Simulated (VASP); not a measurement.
Set up this calculation in VASP 6.6.1, as the native input.

```
Task                               : single point
Functional                         : HSE06
Potentials or basis                : VASP PAW PBE potentials, release 64 (Li_sv, Cl)
Cutoff                             : 520 eV
k mesh                             : 6 × 6 × 6
Occupations                        : gaussian, width 0.01 eV
Spin                               : no spin polarisation
Dipole correction                  : no
Grid for exact exchange (PRECFOCK) : Normal
Further INCAR settings             : ALGO = Normal; EDIFF = 1e-06; NBANDS = 12
Share of exact exchange            : 0.25
Screening parameter                : 0.2079 1/Å
```

The system is LiCl.

```
CELL_PARAMETERS angstrom
0.00000 2.73304 2.73304
2.73304 0.00000 2.73304
2.73304 2.73304 0.00000
ATOMIC_POSITIONS crystal
Li 0.00000 0.00000 0.00000
Cl 0.25000 0.25000 0.25000
```

The input as run:

POSCAR

```
LiCl
1.0
    0.0000000000      2.7330437090      2.7330437090
    2.7330437090      0.0000000000      2.7330437090
    2.7330437090      2.7330437090      0.0000000000
Li Cl
1 1
Direct
    0.0000000000      0.0000000000      0.0000000000
    0.2500000000      0.2500000000      0.2500000000
```

INCAR.step1

```
SYSTEM = LiCl
ALGO = Normal
EDIFF = 1E-5
ENCUT = 520
GGA = PE
ISIF = 2
ISMEAR = 0
LASPH = .TRUE.
LREAL = .FALSE.
LWAVE = .TRUE.
NBANDS = 12
NELM = 100
PREC = Accurate
SIGMA = 0.01
```

INCAR.step2

```
SYSTEM = LiCl
ALGO = Normal
EDIFF = 1E-6
ENCUT = 520
GGA = PE
HFSCREEN = 0.2079
ISIF = 2
ISMEAR = 0
ISTART = 1
LASPH = .TRUE.
LCHARG = .TRUE.
LELF = .TRUE.
LHFCALC = .TRUE.
LREAL = .FALSE.
LVHAR = .TRUE.
LWAVE = .FALSE.
NBANDS = 12
NELM = 100
PREC = Accurate
PRECFOCK = Normal
SIGMA = 0.01
```

KPOINTS

```
k-points
0
G
  6 6 6
  0 0 0
```

Potentials or basis: VASP PAW PBE potentials, release 64 (Li_sv, Cl).

Command:

```bash
$ cat potpaw_PBE.64/Li_sv/POTCAR potpaw_PBE.64/Cl/POTCAR > POTCAR
$ cp INCAR.step1 INCAR
$ mpirun -np 1 vasp_std > vasp.out
$ cp INCAR.step2 INCAR
$ mpirun -np 1 vasp_std > vasp.out
```

Results of the run:

* Band gap on the k mesh: 7.38 eV

Caveat: the structure was generated, so it needn't be the stable form of LiCl.

Run time: 16 min on 1 thread of Oxide Virtual Turin-like Processor (shared host), peak memory 0.25 GiB.
